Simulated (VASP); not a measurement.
# CdTe (CdTe (110), 4 layers) in VASP: notebook

CdTe (CdTe (110), 4 layers) is run at these levels: PBE; tasks: single point.

Program: VASP 6.6.1. These are calculated values, not measurements. Logs are shortened: lines on timing, memory, paths and dates and some standing lists are left out, and cuts for length are marked.

## Step 1: The cell of the first run

The cell holds a slab with vacuum, 8 atoms: a = 4.678 Å, b = 6.616 Å, c = 23.017 Å, α = 90.00°, β = 90.00°, γ = 90.00°.

## Step 2: Single point, PBE

INCAR reads:

```
SYSTEM = CdTe
ALGO     = Normal         ! electronic algorithm
DIPOL    = 0.5 0.5 0.500
EDIFF    = 1E-6           ! SCF threshold, eV
ENCUT    = 520            ! plane-wave cutoff, eV
GGA      = PE             ! functional
IDIPOL   = 3            
ISIF     = 2              ! what is computed and relaxed
ISMEAR   = -1             ! smearing method
LASPH    = .TRUE.         ! aspherical terms in the spheres
LCHARG   = .FALSE.        ! write CHGCAR
LDIPOL   = .TRUE.       
LREAL    = .FALSE.        ! projectors in reciprocal space
LWAVE    = .FALSE.        ! write WAVECAR
NBANDS   = 46             ! bands
NELM     = 100            ! most SCF steps
PREC     = Accurate       ! precision mode
SIGMA    = 0.02           ! smearing width, eV
```

KPOINTS reads:

```
k-points
0
G
  6 4 1
  0 0 0
```

POSCAR reads:

```
CdTe
1.0
    4.6780529360      0.0000000000      0.0000000000
    0.0000000000      6.6157659075      0.0000000000
    0.0000000000      0.0000000000     23.0171000000
Cd Te
4 4
Direct
    0.0000000000      0.8255243239      0.3744053191
    0.5000000000      0.3984669561      0.4407514304
    0.0000000000      0.8984443649      0.5592565199
    0.5000000000      0.3255400977      0.6255957292
    0.5000000000      0.6289873078      0.3372846884
    0.0000000000      0.1470210744      0.4539438280
    0.5000000000      0.6470216670      0.5460497330
    0.0000000000      0.1289942083      0.6627127509
```

Potentials or basis: VASP PAW PBE potentials, release 64 (Cd, Te).

On the command line:

```sh
$ cat potpaw_PBE.64/Cd/POTCAR potpaw_PBE.64/Te/POTCAR > POTCAR
$ mpirun -np 1 vasp_std > vasp.out
```

OUTCAR:

```text
SYSTEM = CdTe
   EDIFF = 1E-6
   ENCUT = 520
   GGA = PE
   ISIF = 2
   ISMEAR = -1
   LASPH = .TRUE.
   LREAL = .FALSE.
   NELM = 100
   PREC = Accurate

 ion  position               nearest neighbor table
   1  0.000  0.826  0.374-   6 2.81   5 2.81   5 2.81
   2  0.500  0.398  0.441-   5 2.83   6 2.89   6 2.89   7 2.93
   3  0.000  0.898  0.559-   8 2.83   7 2.89   7 2.89   6 2.93
   4  0.500  0.326  0.626-   7 2.81   8 2.81   8 2.81
   5  0.500  0.629  0.337-   1 2.81   1 2.81   2 2.83
   6  0.000  0.147  0.454-   1 2.81   2 2.89   2 2.89   3 2.93
   7  0.500  0.647  0.546-   4 2.81   3 2.89   3 2.89   2 2.93
   8  0.000  0.129  0.663-   4 2.81   4 2.81   3 2.83

  LATTYP: Found a simple orthorhombic cell.
 ALAT       =     4.6780529360
 B/A-ratio  =     1.4142135624
 C/A-ratio  =     4.9202307701

  Lattice vectors:

 A1 = (   4.6780529360,   0.0000000000,   0.0000000000)
 A2 = (   0.0000000000,   6.6157659075,   0.0000000000)
 A3 = (   0.0000000000,   0.0000000000,  23.0171000000)

Analysis of symmetry for initial positions (statically):
=====================================================================
 Subroutine PRICEL returns:
 Original cell was already a primitive cell.

 Routine SETGRP: Setting up the symmetry group for a
 simple orthorhombic supercell.

 Subroutine GETGRP returns: Found  2 space group operations
 (whereof  2 operations were pure point group operations)
 out of a pool of  8 trial point group operations.

The static configuration has the point symmetry C_1h.

Analysis of symmetry for dynamics (positions and initial velocities):
=====================================================================
 Subroutine PRICEL returns:
 Original cell was already a primitive cell.

 Routine SETGRP: Setting up the symmetry group for a
 simple orthorhombic supercell.

 Subroutine GETGRP returns: Found  2 space group operations
 (whereof  2 operations were pure point group operations)
 out of a pool of  8 trial point group operations.

The dynamic configuration has the point symmetry C_1h.

 Subroutine INISYM returns: Found  2 space group operations
 (whereof  2 operations are pure point group operations),
 and found     1 'primitive' translations

----------------------------------------------------------------------------------------

                                     Primitive cell

  volume of cell :     712.3540

  direct lattice vectors                    reciprocal lattice vectors
     4.678052936  0.000000000  0.000000000     0.213764148  0.000000000  0.000000000
     0.000000000  6.615765908  0.000000000     0.000000000  0.151154079  0.000000000
     0.000000000  0.000000000 23.017100000     0.000000000  0.000000000  0.043445960

  length of vectors
     4.678052936  6.615765908 23.017100000     0.213764148  0.151154079  0.043445960

  position of ions in fractional coordinates (direct lattice)
     0.000000000  0.825524324  0.374405319
     0.500000000  0.398466956  0.440751430
     0.000000000  0.898444365  0.559256520
     0.500000000  0.325540098  0.625595729
     0.500000000  0.628987308  0.337284688
     0.000000000  0.147021074  0.453943828
     0.500000000  0.647021667  0.546049733
     0.000000000  0.128994208  0.662712751

  ion indices of the primitive-cell ions
   primitive index   ion index
                 1           1
                 2           2
                 3           3
                 4           4
                 5           5
                 6           6
                 7           7
                 8           8

----------------------------------------------------------------------------------------

 KPOINTS: k-points

Automatic generation of k-mesh.
 Grid dimensions read from file:
 generate k-points for:    6    4    1

 Generating k-lattice:

  Cartesian coordinates                     Fractional coordinates (reciprocal lattice)
     0.035627358  0.000000000  0.000000000     0.166666667  0.000000000  0.000000000
     0.000000000  0.037788520  0.000000000     0.000000000  0.250000000  0.000000000
     0.000000000  0.000000000  0.043445960     0.000000000  0.000000000  1.000000000

  Length of vectors
     0.035627358  0.037788520  0.043445960

  Shift w.r.t. Gamma in fractional coordinates (k-lattice)
     0.000000000  0.000000000  0.000000000

 Subroutine IBZKPT returns following result:
 ===========================================

 Found     12 irreducible k-points:

 Following reciprocal coordinates:
            Coordinates               Weight
  0.000000  0.000000  0.000000      1.000000
  0.166667  0.000000  0.000000      2.000000
  0.333333  0.000000  0.000000      2.000000
  0.500000  0.000000  0.000000      1.000000
  0.000000  0.250000  0.000000      2.000000
  0.166667  0.250000  0.000000      4.000000
  0.333333  0.250000  0.000000      4.000000
  0.500000  0.250000  0.000000      2.000000
  0.000000  0.500000  0.000000      1.000000
  0.166667  0.500000  0.000000      2.000000
  0.333333  0.500000  0.000000      2.000000
  0.500000  0.500000  0.000000      1.000000
   k-points           NKPTS =     12   k-points in BZ     NKDIM =     12   number of bands    NBANDS=     46
   number of dos      NEDOS =    301   number of ions     NIONS =      8
   total plane-waves  NPLWV = 324000
   dimension x,y,z NGX =    36 NGY =   50 NGZ =  180
   dimension x,y,z NGXF=    72 NGYF=  100 NGZF=  360
   ions per type =               4   4
   NGX,Y,Z   is equivalent  to a cutoff of  12.79, 12.56, 13.00 a.u.
   NGXF,Y,Z  is equivalent  to a cutoff of  25.59, 25.13, 26.00 a.u.
 SYSTEM =  CdTe
   PREC   = accura    normal or accurate (medium, high low for compatibility)
   ISTART =      0    job   : 0-new  1-cont  2-samecut
   ICHARG =      2    charge: 1-file 2-atom 10-const
   ISPIN  =      1    spin polarized calculation?
   LNONCOLLINEAR =      F non collinear calculations
   LSORBIT =      F    spin-orbit coupling
   LASPH  =      T    aspherical Exc in radial PAW
   ENCUT  =  520.0 eV  38.22 Ry    6.18 a.u.   8.70 12.30 42.80*2*pi/ulx,y,z
   NELM   =    100;   NELMIN=  2; NELMDL= -5     # of ELM steps
   EDIFF  = 0.1E-05   stopping-criterion for ELM
   LREAL  =      F    real-space projection
   EDIFFG = 0.1E-04   stopping-criterion for IOM
   NSW    =      0    number of steps for IOM
   IBRION =     -1    ionic relax: 0-MD 1-quasi-New 2-CG
   NFREE  =      0    steps in history (QN), initial steepest desc. (CG)
   ISIF   =      2    stress and relaxation
   ISYM   =      2    0-nonsym 1-usesym 2-fastsym
   POTIM  = 0.5000    time-step for ionic-motion
   TEBEG  =    0.0;   TEEND  =   0.0 temperature during run
   PSTRESS=    0.0 pullay stress
   NELECT =      72.0000    total number of electrons
   NUPDOWN=      -1.0000    fix difference up-down
   EMIN   =  10.00;   EMAX   =-10.00  energy-range for DOS
   EFERMI =   0.00;   METHOD = LEGACY
   ISMEAR =    -1;   SIGMA  =   0.02  broadening in eV -4-tet -1-fermi 0-gaus
   EFERMI_NEDOS =   21; number of points for ismear=-14 and -15
   IALGO  =     38    algorithm
   IMIX   =      4    mixing-type and parameters
     AMIX     =   0.40;   BMIX     =  1.00
     AMIX_MAG =   1.60;   BMIX_MAG =  1.00
  volume/ion in A,a.u.               =      89.04       600.90
  Fermi-wavevector in a.u.,A,eV,Ry     =   0.762583  1.441073  7.912232  0.581533
  Thomas-Fermi vector in A             =   1.862076
   LORBIT       =      0    0 simple, 1 ext, 2 COOP (PROOUT), +10 PAW based schemes
   GGA     = PE    functional components
   LHFCALC =     F    Hartree Fock is set to
   AEXX    =    0.0000 exact exchange contribution
   IVDW    =     0    specifies the selected vdW correction
   LEPSILON=     F    determine dielectric tensor
   LRPA    =     F    only Hartree local field effects (RPA)
 non-spin polarized calculation
  energy-cutoff  :      520.00
  volume of cell :      712.35
 maximum number of plane-waves:     19230
 NGX is ok and might be reduce to    36
   NGX = 17   NGY = 25   NGZ = 85

 dipolmoment           0.000000      0.000000      0.000000 electrons x Angstroem

 number of electron      71.9999999 magnetization

 dipolmoment           0.000000      0.000000     -0.000085 electrons x Angstroem

 Free energy of the ion-electron system (eV)
  ---------------------------------------------------
  ext. energy  EPLUGINS =         0.00000000
  ---------------------------------------------------
  free energy    TOTEN  =       -18.48096818 eV

  energy without entropy =      -18.48096818  energy(sigma->0) =      -18.48096818

 E-fermi :  -1.9932     XC(G=0):  -3.9079

 val. band max:       -2.4342818631   @ k =   0.0000   0.0000   0.0000
 cond. band min:      -1.0532952791   @ k =   0.0000   0.0000   0.0000
 fundamental gap:      1.3809865840
 Fermi energy:        -1.9931554292

 k-point     1 :       0.0000    0.0000    0.0000
  band No.  band energies     occupation
      1     -13.1369      2.00000
      2     -12.8870      2.00000
      3     -12.6442      2.00000
      4     -12.6401      2.00000
      5     -10.5201      2.00000
      6     -10.5160      2.00000
[... 38 lines left out ...]
     45       2.4704      0.00000
     46       2.5148      0.00000

 k-point     2 :       0.1667    0.0000    0.0000
  band No.  band energies     occupation
      1     -13.0824      2.00000
      2     -12.8584      2.00000
      3     -12.6321      2.00000
      4     -12.6207      2.00000
      5     -10.5030      2.00000
      6     -10.5015      2.00000
[... 38 lines left out ...]
     45       2.4867      0.00000
     46       2.5443      0.00000

 k-point     3 :       0.3333    0.0000    0.0000
  band No.  band energies     occupation
      1     -12.9573      2.00000
      2     -12.8180      2.00000
      3     -12.6034      2.00000
      4     -12.5863      2.00000
      5     -10.4767      2.00000
      6     -10.4675      2.00000
[... 430 lines left out ...]
     45       2.8597      0.00000
     46       2.8601      0.00000

 k-point    12 :       0.5000    0.5000    0.0000
  band No.  band energies     occupation
      1     -12.8453      2.00000
      2     -12.8447      2.00000
      3     -12.5781      2.00000
      4     -12.5776      2.00000
      5     -10.4697      2.00000
      6     -10.4694      2.00000
[... 38 lines left out ...]
     45       2.9997      0.00000
     46       2.9997      0.00000

------------------------ aborting loop because EDIFF is reached ----------------------------------------

 vacuum level on the upper side and lower side of the slab       (xc-potential included)        -0.135        -0.135

  FORCE on cell =-STRESS in cart. coord.  units (eV):
  Direction    XX          YY          ZZ          XY          YZ          ZX
  --------------------------------------------------------------------------------------
  -------------------------------------------------------------------------------------
  Total       -1.2410385     -0.3935300      0.1688361      0.0000000      0.0016370      0.0000000
  in kB       -2.7912580     -0.8851005      0.3797345      0.0000000      0.0036819      0.0000000
  external PRESSURE =      -1.0988746 kB  Pullay stress =       0.0000000 kB

 VOLUME and BASIS-vectors are now :
 -----------------------------------------------------------------------------
  energy-cutoff  :      520.00
  volume of cell :      712.35
      direct lattice vectors                 reciprocal lattice vectors
     4.678052936  0.000000000  0.000000000     0.213764148  0.000000000  0.000000000
     0.000000000  6.615765908  0.000000000     0.000000000  0.151154079  0.000000000
     0.000000000  0.000000000 23.017100000     0.000000000  0.000000000  0.043445960

 POSITION                                       TOTAL-FORCE (eV/Angst)
 -----------------------------------------------------------------------------------
      0.00000      5.46148      8.61772         0.000000      0.001125     -0.004660
      2.33903      2.63616     10.14482         0.000000     -0.002847      0.000958
      0.00000      5.94390     12.87246         0.000000     -0.002102     -0.002238
      2.33903      2.15370     14.39940         0.000000      0.001088      0.004315
      2.33903      4.16123      7.76332         0.000000     -0.006679     -0.022550
      0.00000      0.97266     10.44847         0.000000      0.007883      0.002545
      2.33903      4.28054     12.56848         0.000000      0.008063     -0.001403
      0.00000      0.85340     15.25373         0.000000     -0.006531      0.023032
 -----------------------------------------------------------------------------------
    total drift:                                0.000000      0.001970     -0.000004

  FREE ENERGIE OF THE ION-ELECTRON SYSTEM (eV)
  ---------------------------------------------------
  free  energy   TOTEN  =       -18.4809681768 eV

  energy  without entropy=      -18.4809681768  energy(sigma->0) =      -18.48096818

 vacuum level on the upper side and lower side of the slab         2.772         2.772
```

It took 6.2 min on 1 thread of AMD EPYC 9R45 (Zen 5), shared host; peak memory 0.82 GiB.

What came out:

```
Free energy            : -18.4810 eV
Largest force          : 0.024 eV/Å
Band gap on the k mesh : 1.38 eV, direct
```

Forces in eV/Å, atoms in the order of the input:
```
Cd   0.000  0.001 -0.005
Cd   0.000 -0.003  0.001
Cd   0.000 -0.002 -0.002
Cd   0.000  0.001  0.004
Te   0.000 -0.007 -0.023
Te   0.000  0.008  0.003
Te   0.000  0.008 -0.001
Te   0.000 -0.007  0.023
```

Caveat: spin-orbit coupling is left out, which moves the levels of the heavy elements.

## Step 3: Single point, PBE

INCAR reads:

```
SYSTEM = CdTe
PREC = Accurate ; ENCUT = 520
EDIFF = 1E-7 ; ISMEAR = -1
SIGMA = 0.02 ; LREAL = .False.
LASPH = .True. ; NELM = 100
ALGO = Normal ; ISIF = 2
LWAVE = .False. ; LCHARG = .False.
GGA = PE ; NBANDS = 46
```

KPOINTS reads:

```
regular mesh
0
Gamma
  6 4 1
  0 0 0
```

POSCAR is that of step 2.

Potentials or basis: VASP PAW PBE potentials, release 64 (Cd, Te).

On the command line:

```sh
$ cat potpaw_PBE.64/Cd/POTCAR potpaw_PBE.64/Te/POTCAR > POTCAR
$ mpirun -np 1 vasp_std > vasp.out
```

Wall time 7.6 min (1 thread of AMD EPYC 9R45 (Zen 5), shared host); peak memory 0.8 GiB.

Results (log left out):

| Property | Result |
| --- | --- |
| Free energy | -18.4810 eV |
| Largest force | 0.024 eV/Å |
| Band gap on the k mesh | 1.38 eV, direct |

Forces in eV/Å, atoms in the order of the input:
```
Cd   0.000  0.001 -0.005
Cd   0.000 -0.003  0.001
Cd   0.000 -0.002 -0.002
Cd   0.000  0.001  0.004
Te   0.000 -0.007 -0.023
Te   0.000  0.008  0.003
Te   0.000  0.008 -0.001
Te   0.000 -0.007  0.023
```

Levels at points of the mesh, in eV from the valence-band top:
| k point | band 33 | band 34 | band 35 | band 36 | band 37 | band 38 | band 39 | band 40 |
| --- | --- | --- | --- | --- | --- | --- | --- | --- |
| (0.00, 0.00, 0.00) | -0.42 | -0.36 | -0.29 | 0.00 | 1.38 | 2.18 | 2.65 | 2.72 |
| (0.50, 0.00, 0.00) | -1.14 | -1.14 | -0.77 | -0.77 | 2.43 | 2.43 | 2.90 | 2.90 |
| (0.00, 0.50, 0.00) | -0.61 | -0.61 | -0.55 | -0.55 | 1.99 | 1.99 | 2.55 | 2.55 |
| (0.50, 0.50, 0.00) | -0.94 | -0.94 | -0.68 | -0.68 | 2.32 | 2.33 | 3.39 | 3.39 |

Caveat: spin-orbit coupling is left out, which moves the levels of the heavy elements.

## Step 4: Single point, PBE

INCAR reads:

```
PREC = Accurate
ENCUT = 520
EDIFF = 1E-6
ISMEAR = -1
SIGMA = 0.02
LREAL = False
LASPH = True
NELM = 60
ALGO = Normal
ISIF = 2
LWAVE = False
LCHARG = False
LDIPOL = True
IDIPOL = 3
DIPOL = 0.5 0.5 0.500
GGA = PE
NBANDS = 46
```

KPOINTS reads:

```
regular mesh
0
Gamma
  6 4 1
```

POSCAR reads:

```
CdTe
1.0
    4.6780529360      0.0000000000      0.0000000000
    0.0000000000      6.6157659075      0.0000000000
    0.0000000000      0.0000000000     23.0171000000
Cd Te
4 4
Direct
    0.0000000000      0.8750000000      0.3475681254
    0.5000000000      0.3750000000      0.4491893747
    0.0000000000      0.8750000000      0.5508106247
    0.5000000000      0.3750000000      0.6524318746
    0.5000000000      0.6250000000      0.3475681254
    0.0000000000      0.1250000000      0.4491893747
    0.5000000000      0.6250000000      0.5508106247
    0.0000000000      0.1250000000      0.6524318746
```

On the command line:

```sh
$ cat potpaw_PBE.64/Cd/POTCAR potpaw_PBE.64/Te/POTCAR > POTCAR
$ mpirun -np 1 vasp_std > vasp.out
```

Run time: 17 min. Hardware: 1 thread of Intel Xeon Platinum 8488C (Sapphire Rapids), shared host; peak memory 0.84 GiB.

Results (log left out):

* Free energy: -17.6401 eV
* Largest force: 0.976 eV/Å
* Band gap on the k mesh: 0.82 eV, direct

Forces on the atoms (eV/Å):
```
Cd   0.000 -0.660  0.719
Cd   0.000  0.065 -0.060
Cd   0.000  0.065  0.060
Cd   0.000 -0.660 -0.719
Te   0.000  0.303 -0.594
Te   0.000  0.292 -0.293
Te   0.000  0.292  0.293
Te   0.000  0.303  0.594
```

Levels at points of the mesh, in eV from the valence-band top:
```csv
k point,band 33,band 34,band 35,band 36,band 37,band 38,band 39,band 40
"(0.00, 0.00, 0.00)",-0.39,-0.25,-0.24,0.00,0.82,1.72,2.85,2.90
"(0.50, 0.00, 0.00)",-1.25,-1.25,-0.37,-0.37,1.86,1.86,3.11,3.11
"(0.00, 0.50, 0.00)",-0.47,-0.47,-0.31,-0.31,1.51,1.51,2.54,2.54
"(0.50, 0.50, 0.00)",-0.87,-0.87,-0.45,-0.45,1.56,1.56,3.22,3.22
```

Caveat: spin-orbit coupling is left out, which moves the levels of the heavy elements.

(Continued in part 2 of 2.)
